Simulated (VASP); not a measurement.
# SnO in VASP: single point with PBE+D3(BJ)

Aim: the single point of SnO with PBE+D3(BJ).

Everything below comes from runs of VASP 6.6.1. Logs are shortened: lines on timing, memory, paths and dates and some standing lists are left out, and cuts for length are marked.

### Step 1. The cell of the first run

The cell holds a slab with vacuum, 8 atoms: a = 3.936 Å, b = 3.377 Å, c = 22.828 Å, α = 90.00°, β = 90.00°, γ = 90.00°.

### Step 2. Single point, PBE+D3(BJ) (layers slid over each other, then relaxed in part)

INCAR

```
ALGO     = Normal         # electronic algorithm
DIPOL    = 0.5 0.5 0.381
EDIFF    = 1E-6           # SCF threshold, eV
ENCUT    = 520            # plane-wave cutoff, eV
GGA      = PE             # functional
GGA_COMPAT= F            
IDIPOL   = 3            
ISIF     = 2              # what is computed and relaxed
ISMEAR   = 0              # smearing method
IVDW     = 12             # dispersion correction
LASPH    = T              # aspherical terms in the spheres
LCHARG   = F              # write CHGCAR
LDIPOL   = T            
LREAL    = F              # projectors in reciprocal space
LWAVE    = F              # write WAVECAR
NBANDS   = 50             # bands
NELM     = 120            # most SCF steps
NELMDL   = -8           
PREC     = Accurate       # precision mode
SIGMA    = 0.05           # smearing width, eV
```

KPOINTS

```
k-points
0
Gamma
  7 8 1
```

POSCAR

```
SnO
1.0
    3.9358458553      0.0000000000      0.0000000000
    0.0000000000      3.3769332872      0.0000000000
    0.0000000000      0.0000000000     22.8281661160
Sn O
4 4
Direct
    0.1287863884      0.2500000000      0.3137995791
    0.6287863884      0.7500000000      0.1971249016
    1.1287863884      1.2500000000      0.5656250008
    0.6287863884      0.7500000000      0.4489490972
    0.4312136116      0.7500000000      0.2845263534
   -0.0687863884      0.2500000000      0.2262118967
    0.8263591652      0.7500000000      0.5365372071
    1.3263591652      1.2500000000      0.4782228178
```

Potentials or basis: VASP PAW PBE potentials, release 64 (Sn_d, O).

Command:

```sh
$ cat potpaw_PBE.64/Sn_d/POTCAR potpaw_PBE.64/O/POTCAR > POTCAR
$ mpirun -np 1 vasp_std > vasp.out
```

OUTCAR:

```text
EDIFF = 1E-6
   ENCUT = 520
   GGA = PE
   ISIF = 2
   ISMEAR = 0
   IVDW = 12
   LASPH = T
   LREAL = F
   NELM = 120
   NELMDL = -8
   PREC = Accurate
 IVDW          = 12

 ion  position               nearest neighbor table
   1  0.129  0.250  0.314-   6 2.15   5 2.17   5 2.17   2 3.72   2 3.72   2 3.72   2 3.72
   2  0.629  0.750  0.197-   5 2.14   6 2.17   6 2.17   1 3.72   1 3.72   1 3.72   1 3.72
   3  0.129  0.250  0.566-   8 2.14   7 2.17   7 2.17   4 3.72   4 3.72   4 3.72   4 3.72
   4  0.629  0.750  0.449-   7 2.15   8 2.17   8 2.17   3 3.72   3 3.72   3 3.72   3 3.72
   5  0.431  0.750  0.285-   2 2.14   1 2.17   1 2.17
   6  0.931  0.250  0.226-   1 2.15   2 2.17   2 2.17
   7  0.826  0.750  0.537-   4 2.15   3 2.17   3 2.17
   8  0.326  0.250  0.478-   3 2.14   4 2.17   4 2.17

  LATTYP: Found a simple orthorhombic cell.
 ALAT       =     3.3769332872
 B/A-ratio  =     1.1655089161
 C/A-ratio  =     6.7600287523

  Lattice vectors:

 A1 = (   0.0000000000,  -3.3769332872,   0.0000000000)
 A2 = (   3.9358458553,   0.0000000000,   0.0000000000)
 A3 = (   0.0000000000,   0.0000000000,  22.8281661160)

Analysis of symmetry for initial positions (statically):
=====================================================================
 Subroutine PRICEL returns:
 Original cell was already a primitive cell.

 Routine SETGRP: Setting up the symmetry group for a
 simple orthorhombic supercell.

 Subroutine GETGRP returns: Found  4 space group operations
 (whereof  1 operations were pure point group operations)
 out of a pool of  8 trial point group operations.

The static configuration has the point symmetry C_1 .
 The point group associated with its full space group is C_2h.

Analysis of symmetry for dynamics (positions and initial velocities):
=====================================================================
 Subroutine PRICEL returns:
 Original cell was already a primitive cell.

 Routine SETGRP: Setting up the symmetry group for a
 simple orthorhombic supercell.

 Subroutine GETGRP returns: Found  4 space group operations
 (whereof  1 operations were pure point group operations)
 out of a pool of  8 trial point group operations.

The dynamic configuration has the point symmetry C_1 .
 The point group associated with its full space group is C_2h.

 Subroutine INISYM returns: Found  4 space group operations
 (whereof  1 operations are pure point group operations),
 and found     1 'primitive' translations

----------------------------------------------------------------------------------------

                                     Primitive cell
[... 114 lines left out ...]
   EFERMI_NEDOS =   21; number of points for ismear=-14 and -15
   IALGO  =     38    algorithm
   IMIX   =      4    mixing-type and parameters
     AMIX     =   0.40;   BMIX     =  1.00
     AMIX_MAG =   1.60;   BMIX_MAG =  1.00
  volume/ion in A,a.u.               =      37.93       255.94
  Fermi-wavevector in a.u.,A,eV,Ry     =   1.049770  1.983778 14.993862  1.102018
  Thomas-Fermi vector in A             =   2.184746
   LORBIT       =      0    0 simple, 1 ext, 2 COOP (PROOUT), +10 PAW based schemes
   GGA     = PE    functional components
   LHFCALC =     F    Hartree Fock is set to
   AEXX    =    0.0000 exact exchange contribution
   IVDW    =    12    specifies the selected vdW correction
   LEPSILON=     F    determine dielectric tensor
   LRPA    =     F    only Hartree local field effects (RPA)
 non-spin polarized calculation
 Gauss-broadening in eV      SIGMA  =   0.05
  energy-cutoff  :      520.00
  volume of cell :      303.41
 maximum number of plane-waves:      8223
 NGX is ok and might be reduce to    30
   NGX = 15   NGY = 13   NGZ = 85

 dipolmoment           0.000000      0.000000      0.000053 electrons x Angstroem

 number of electron      80.0000010 magnetization

 dipolmoment           0.000000      0.000000     -0.000304 electrons x Angstroem

 Free energy of the ion-electron system (eV)
  ---------------------------------------------------
  ext. energy  EPLUGINS =         0.00000000
  ---------------------------------------------------
  free energy    TOTEN  =       -44.76779100 eV

  energy without entropy =      -44.76779100  energy(sigma->0) =      -44.76779100

 E-fermi :   0.3077     XC(G=0):  -5.4560

 val. band max:        0.0125084679   @ k =   0.0000   0.1250   0.0000
 cond. band min:       2.0958301969   @ k =   0.0000   0.3750   0.0000
 fundamental gap:      2.0833217290
 Fermi energy:         0.3076710418

 k-point     1 :       0.0000    0.0000    0.0000
  band No.  band energies     occupation
      1     -20.8427      2.00000
      2     -20.8403      2.00000
      3     -20.5361      2.00000
      4     -20.5332      2.00000
      5     -20.4700      2.00000
      6     -20.4677      2.00000
[... 1049 lines left out ...]
     49       6.7029      0.00000
     50       6.7039      0.00000

------------------------ aborting loop because EDIFF is reached ----------------------------------------

 vacuum level on the upper side and lower side of the slab       (xc-potential included)        -0.169        -0.165

 Edisp (eV)   -1.44341

 E8    (eV) :    -0.6427

  FORCE on cell =-STRESS in cart. coord.  units (eV):
  Direction    XX          YY          ZZ          XY          YZ          ZX
  --------------------------------------------------------------------------------------
  -------------------------------------------------------------------------------------
  Total       0.09842     0.22134     0.27801     0.00000     0.00000    -0.04777
  in kB       0.51973     1.16879     1.46806     0.00000     0.00000    -0.25223
  external pressure =        1.05 kB  Pullay stress =        0.00 kB

 VOLUME and BASIS-vectors are now :
 -----------------------------------------------------------------------------
  energy-cutoff  :      520.00
  volume of cell :      303.41
      direct lattice vectors                 reciprocal lattice vectors
     3.935845855  0.000000000  0.000000000     0.254074991  0.000000000  0.000000000
     0.000000000  3.376933287  0.000000000     0.000000000  0.296126667  0.000000000
     0.000000000  0.000000000 22.828166116     0.000000000  0.000000000  0.043805534

 POSITION                                       TOTAL-FORCE (eV/Angst)
 -----------------------------------------------------------------------------------
      0.50688      0.84423      7.16347        -0.002815     -0.000000      0.079838
      2.47481      2.53270      4.50000        -0.031758      0.000000     -0.081300
      0.50688      0.84423     12.91218         0.031758     -0.000000      0.081300
      2.47481      2.53270     10.24868         0.002815     -0.000000     -0.079838
      1.69719      2.53270      6.49521         0.036052     -0.000000      0.001306
      3.66511      0.84423      5.16400         0.023195     -0.000000      0.000393
      3.25242      2.53270     12.24816        -0.023195      0.000000     -0.000393
      1.28450      0.84423     10.91695        -0.036052     -0.000000     -0.001306
 -----------------------------------------------------------------------------------
    total drift:                                0.000195      0.000000     -0.068893

  FREE ENERGIE OF THE ION-ELECTRON SYSTEM (eV)
  ---------------------------------------------------
  free  energy   TOTEN  =       -46.2112017724 eV

  energy  without entropy=      -46.2112017724  energy(sigma->0) =      -46.21120177

 vacuum level on the upper side and lower side of the slab         4.983         4.987
```

It took 14 min on 1 thread of Oxide Virtual Turin-like, shared host; peak memory 0.5 GiB.

What came out:

```
Free energy                : -46.2112 eV
Largest force              : 0.087 eV/Å
Band gap on the k mesh     : 2.08 eV (least direct gap 2.33 eV)
Dispersion energy per atom : -0.180 eV
```

Forces on the atoms (eV/Å):
```
Sn  -0.003  0.000  0.080
Sn  -0.032  0.000 -0.081
Sn   0.032  0.000  0.081
Sn   0.003  0.000 -0.080
O    0.036  0.000  0.001
O    0.023  0.000  0.000
O   -0.023  0.000  0.000
O   -0.036  0.000 -0.001
```

Levels at points of the mesh, in eV from the valence-band top:
| k point | band 37 | band 38 | band 39 | band 40 | band 41 | band 42 | band 43 | band 44 |
| --- | --- | --- | --- | --- | --- | --- | --- | --- |
| (0.00, 0.00, 0.00) | -1.75 | -1.59 | -0.78 | -0.01 | 3.16 | 3.42 | 3.44 | 4.43 |
| (0.00, 0.50, 0.00) | -0.82 | -0.82 | -0.56 | -0.56 | 2.30 | 2.30 | 2.67 | 2.67 |

Caveat: the cell differs from its parent crystal (layers slid over each other, then relaxed in part); spin-orbit coupling is left out, which moves the levels of the heavy elements.
